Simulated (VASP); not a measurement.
Write the native input for VASP 6.6.1 that does the following.

| Quantity | Value |
| --- | --- |
| Task | single point |
| Functional | PBEsol |
| Potentials or basis | VASP PAW PBE potentials, release 64 (Si, S) |
| Cutoff | 520 eV |
| k mesh | 1 × 1 × 1, shifted |
| Occupations | fermi-dirac, width 0.05 eV |
| Spin | no spin polarisation |
| Dipole correction | no |
| Further INCAR settings | LREAL = Auto; ALGO = Normal; EDIFF = 1e-06; NBANDS = 547; ISYM = 0 |

The structure of Si215S (a cell with a defect) lies in POSCAR:

```
Si215S
1.0
   16.2983690000      0.0000000000      0.0000000000
    0.0000000000     16.2983690000      0.0000000000
    0.0000000000      0.0000000000     16.2983690000
Si S
215 1
Direct
    0.0000210000      0.0001060000      0.0000050000
    0.0002770000      0.0003700000      0.3333380000
    0.9999340000      0.0000170000      0.6666050000
    0.0002740000      0.3334390000      0.0002670000
    0.9997720000      0.3333560000      0.3332570000
    0.9997960000      0.3334460000      0.6667770000
    0.9999360000      0.6667080000      0.9999190000
    0.9997950000      0.6668790000      0.3333450000
    0.0000640000      0.6665240000      0.6664250000
    0.3333410000      0.0003650000      0.0002640000
    0.3332650000      0.9998470000      0.3332470000
    0.3333460000      0.9998850000      0.6667730000
    0.3332640000      0.3333510000      0.9997490000
    0.3318280000      0.3318990000      0.3318050000
    0.3328030000      0.3328820000      0.6668290000
    0.3333470000      0.6668750000      0.9997850000
    0.3328020000      0.6669270000      0.3327820000
    0.3330400000      0.6660540000      0.6659570000
    0.6666190000      0.0000100000      0.9999120000
    0.6667870000      0.9998840000      0.3333370000
    0.6664480000      0.0001290000      0.6664240000
    0.6667870000      0.3334390000      0.9997840000
    0.6668480000      0.3328760000      0.3327800000
    0.6659590000      0.3331110000      0.6659350000
    0.6664470000      0.6665210000      0.0000360000
    0.6659620000      0.6660350000      0.3330170000
    0.6665600000      0.6666530000      0.6665560000
    0.0834820000      0.0835660000      0.0834600000
    0.0838820000      0.0839730000      0.4169570000
    0.0832870000      0.0833880000      0.7501500000
    0.0838800000      0.4170640000      0.0838640000
    0.0830450000      0.4167690000      0.4166590000
    0.0833090000      0.4168020000      0.7501580000
    0.0832920000      0.7502580000      0.0832800000
    0.0833110000      0.7502650000      0.4166920000
    0.0833700000      0.7500040000      0.7498980000
    0.4169730000      0.0839660000      0.0838570000
    0.4166670000      0.0831330000      0.4166480000
    0.4166940000      0.0834130000      0.7501440000
    0.4166680000      0.4167570000      0.0830270000
    0.4164410000      0.4165500000      0.7498770000
    0.4167010000      0.7502540000      0.0833010000
    0.4164420000      0.7499840000      0.4164400000
    0.4165460000      0.7497940000      0.7496830000
    0.7501810000      0.0833710000      0.0832600000
    0.7501670000      0.0834070000      0.4166790000
    0.7499110000      0.0834680000      0.7498850000
    0.7501700000      0.4167920000      0.0832950000
    0.7498950000      0.4165390000      0.4164300000
    0.7496810000      0.4166490000      0.7496620000
    0.7499140000      0.7499930000      0.0833590000
    0.7496860000      0.7497760000      0.4165340000
    0.7499980000      0.7500950000      0.7499830000
    0.1667330000      0.1668150000      0.0000910000
    0.1675660000      0.1676440000      0.3332530000
    0.1665420000      0.1666420000      0.6666470000
    0.1665320000      0.5000780000      0.9996990000
    0.1656840000      0.5004200000      0.3329710000
    0.1668470000      0.5000310000      0.6665160000
    0.1666230000      0.8334840000      0.9999120000
    0.1664900000      0.8335040000      0.3331950000
    0.1666880000      0.8332990000      0.6665060000
    0.4999890000      0.1666210000      0.9996940000
    0.5003380000      0.1657670000      0.3329620000
    0.4999620000      0.1669250000      0.6665080000
    0.4999950000      0.5000800000      0.9998470000
    0.5030380000      0.5031120000      0.3277970000
    0.4998770000      0.4999660000      0.6665950000
    0.4997900000      0.8333350000      0.9997450000
    0.4998440000      0.8333880000      0.3332470000
    0.4998220000      0.8333230000      0.6665110000
    0.8334090000      0.1667170000      0.9999050000
    0.8334160000      0.1665820000      0.3331850000
    0.8332270000      0.1667720000      0.6665020000
    0.8332460000      0.4998870000      0.9997400000
    0.8333100000      0.4999320000      0.3332420000
    0.8332310000      0.4999190000      0.6665060000
    0.8332250000      0.8333090000      0.9999150000
    0.8332180000      0.8333150000      0.3331330000
    0.8332610000      0.8333400000      0.6665110000
    0.2502190000      0.2503050000      0.0835820000
    0.2506160000      0.2507070000      0.4184490000
    0.2496870000      0.2497880000      0.7503470000
    0.2496850000      0.5837420000      0.0828270000
    0.2491760000      0.5837100000      0.4153570000
    0.2500960000      0.5831830000      0.7498990000
    0.2500410000      0.9168550000      0.0833500000
    0.2499470000      0.9166480000      0.4166250000
    0.2499720000      0.9167090000      0.7500030000
    0.5836550000      0.2497680000      0.0828230000
    0.5836230000      0.2492590000      0.4153700000
    0.5830910000      0.2501890000      0.7499020000
    0.5831120000      0.5831910000      0.0836440000
    0.5828610000      0.5829450000      0.4172130000
    0.5833140000      0.5834150000      0.7499230000
    0.5832570000      0.9165630000      0.0831490000
    0.5832630000      0.9167240000      0.4165930000
    0.5832280000      0.9166980000      0.7498750000
    0.9167770000      0.2501240000      0.0833590000
    0.9165550000      0.2500400000      0.4166210000
    0.9166130000      0.2500730000      0.7500040000
    0.9164820000      0.5833370000      0.0831410000
    0.9166350000      0.5833530000      0.4165990000
    0.9166060000      0.5833260000      0.7498700000
    0.9166420000      0.9167190000      0.0832750000
    0.9167070000      0.9168060000      0.4165550000
    0.9166130000      0.9167040000      0.7499200000
    0.1667290000      0.0001930000      0.1667100000
    0.1665270000      0.9998060000      0.4999730000
    0.1666160000      0.0000190000      0.8333790000
    0.1675620000      0.3333640000      0.1675410000
    0.1656790000      0.3330790000      0.5003140000
    0.1664830000      0.3333020000      0.8334000000
    0.1665410000      0.6667530000      0.1665390000
    0.1668440000      0.6666200000      0.4999250000
    0.1666800000      0.6666140000      0.8331980000
    0.4999840000      0.9998000000      0.1665130000
    0.4999920000      0.9999530000      0.4999750000
    0.4997850000      0.9998570000      0.8332290000
    0.5003320000      0.3330710000      0.1656620000
    0.5030140000      0.3279160000      0.5029970000
    0.4998350000      0.3333550000      0.8332840000
    0.4999510000      0.6666120000      0.1668230000
    0.4998710000      0.6666970000      0.4998600000
    0.4998170000      0.6666200000      0.8332170000
    0.8334020000      0.0000130000      0.1666100000
    0.8332380000      0.9998520000      0.4997800000
    0.8332190000      0.0000230000      0.8332020000
    0.8334140000      0.3332950000      0.1664720000
    0.8333050000      0.3333510000      0.4998250000
    0.8332090000      0.3332410000      0.8332040000
    0.8332210000      0.6666090000      0.1666690000
    0.8332280000      0.6666140000      0.4998110000
    0.8332550000      0.6666220000      0.8332350000
    0.2502200000      0.0836760000      0.2502010000
    0.2496850000      0.0829270000      0.5836390000
    0.2500380000      0.0834500000      0.9167520000
    0.2506230000      0.4185440000      0.2506070000
    0.2491760000      0.4154550000      0.5836130000
    0.2499480000      0.4167250000      0.9165440000
    0.2496920000      0.7504470000      0.2496840000
    0.2501010000      0.7499940000      0.5830780000
    0.2499760000      0.7501000000      0.9166040000
    0.5836560000      0.0829200000      0.2496640000
    0.5831180000      0.0837360000      0.5830930000
    0.5832570000      0.0832470000      0.9164640000
    0.5836230000      0.4154630000      0.2491590000
    0.5828590000      0.4173070000      0.5828410000
    0.5832660000      0.4166950000      0.9166210000
    0.5830930000      0.7499940000      0.2500880000
    0.5833150000      0.7500200000      0.5833100000
    0.5832320000      0.7499700000      0.9165990000
    0.9167750000      0.0834560000      0.2500190000
    0.9164850000      0.0832420000      0.5832330000
    0.9166420000      0.0833730000      0.9166160000
    0.9165580000      0.4167210000      0.2499350000
    0.9166340000      0.4166990000      0.5832490000
    0.9167060000      0.4166540000      0.9166960000
    0.9166160000      0.7501040000      0.2499690000
    0.9166110000      0.7499660000      0.5832210000
    0.9166150000      0.7500160000      0.9166010000
    0.0001220000      0.1668180000      0.1667170000
    0.9997130000      0.1666220000      0.4999720000
    0.9999250000      0.1667210000      0.8333850000
    0.9997120000      0.5000730000      0.1665180000
    0.9998660000      0.5000850000      0.4999840000
    0.9997480000      0.4998840000      0.8332380000
    0.9999290000      0.8334840000      0.1666190000
    0.9997490000      0.8333410000      0.4997800000
    0.9999220000      0.8333120000      0.8332110000
    0.3332710000      0.1676360000      0.1675360000
    0.3329840000      0.1657630000      0.5003180000
    0.3331980000      0.1665820000      0.8333970000
    0.3329840000      0.5004170000      0.1656610000
    0.3277780000      0.5031700000      0.5030740000
    0.3332500000      0.4999360000      0.8332930000
    0.3332010000      0.8334960000      0.1664770000
    0.3332530000      0.8333950000      0.4998310000
    0.3331390000      0.8333200000      0.8332160000
    0.6666770000      0.1666160000      0.1665140000
    0.6665340000      0.1669280000      0.4999390000
    0.6665220000      0.1667720000      0.8331980000
    0.6665330000      0.5000320000      0.1668290000
    0.6666170000      0.4999630000      0.4998660000
    0.6665180000      0.4999130000      0.8332110000
    0.6665230000      0.8332950000      0.1666730000
    0.6665180000      0.8333110000      0.4998100000
    0.6665180000      0.8333430000      0.8332420000
    0.0836040000      0.2503130000      0.2502090000
    0.0828320000      0.2497850000      0.5836330000
    0.0833670000      0.2501300000      0.9167600000
    0.0828320000      0.5837370000      0.2496810000
    0.0836730000      0.5831910000      0.5830900000
    0.0831580000      0.5833430000      0.9164650000
    0.0833660000      0.9168630000      0.2500290000
    0.0831620000      0.9165660000      0.5832380000
    0.0832890000      0.9167230000      0.9166210000
    0.4184550000      0.2506970000      0.2505940000
    0.4153830000      0.2492560000      0.5836060000
    0.4166350000      0.2500370000      0.9165360000
    0.4153780000      0.5837050000      0.2491540000
    0.4172210000      0.5829610000      0.5828590000
    0.4166080000      0.5833510000      0.9166240000
    0.4166380000      0.9166380000      0.2499340000
    0.4166050000      0.9167270000      0.5832460000
    0.4165710000      0.9168060000      0.9167000000
    0.7503610000      0.2497720000      0.2496660000
    0.7499220000      0.2501830000      0.5830770000
    0.7500120000      0.2500630000      0.9166040000
    0.7499200000      0.5831770000      0.2500800000
    0.7499300000      0.5834170000      0.5833100000
    0.7498870000      0.5833180000      0.9165790000
    0.7500120000      0.9167060000      0.2499580000
    0.7498890000      0.9166830000      0.5832120000
    0.7499380000      0.9166960000      0.9165920000
    0.4165220000      0.4166150000      0.4165280000
```

The input as run:

INCAR

```
SYSTEM = Si215S
ALGO     = Normal         ! electronic algorithm
EDIFF    = 1E-6           ! SCF threshold, eV
ENCUT    = 520            ! plane-wave cutoff, eV
GGA      = PS             ! functional
ISIF     = 2              ! what is computed and relaxed
ISMEAR   = -1             ! smearing method
ISYM     = 0            
LASPH    = .True.         ! aspherical terms in the spheres
LCHARG   = .False.        ! write CHGCAR
LREAL    = Auto         
LWAVE    = .False.        ! write WAVECAR
NBANDS   = 547            ! bands
NCORE    = 2            
NELM     = 80             ! most SCF steps
PREC     = Accurate       ! precision mode
SIGMA    = 0.05           ! smearing width, eV
```

KPOINTS

```
Automatic mesh
0
Gamma
  1 1 1
  0.25 0.25 0.25
```

Potentials or basis: VASP PAW PBE potentials, release 64 (Si, S).

Run with:

```sh
$ cat potpaw_PBE.64/Si/POTCAR potpaw_PBE.64/S/POTCAR > POTCAR
$ mpirun -np 8 vasp_std > vasp.out
```

Results of the run:

```
Pressure               : 0.1 GPa
Largest force          : 0.193 eV/Å
Band gap on the k mesh : 0.26 eV
```

Caveat: the PAW data sets were made with another functional, which shifts forces and pressure a little.

Run time: 54 min on 8 MPI ranks on Intel(R) Xeon(R) Platinum 8488C (Sapphire Rapids), on a shared host, peak memory 1.2 GiB a rank.
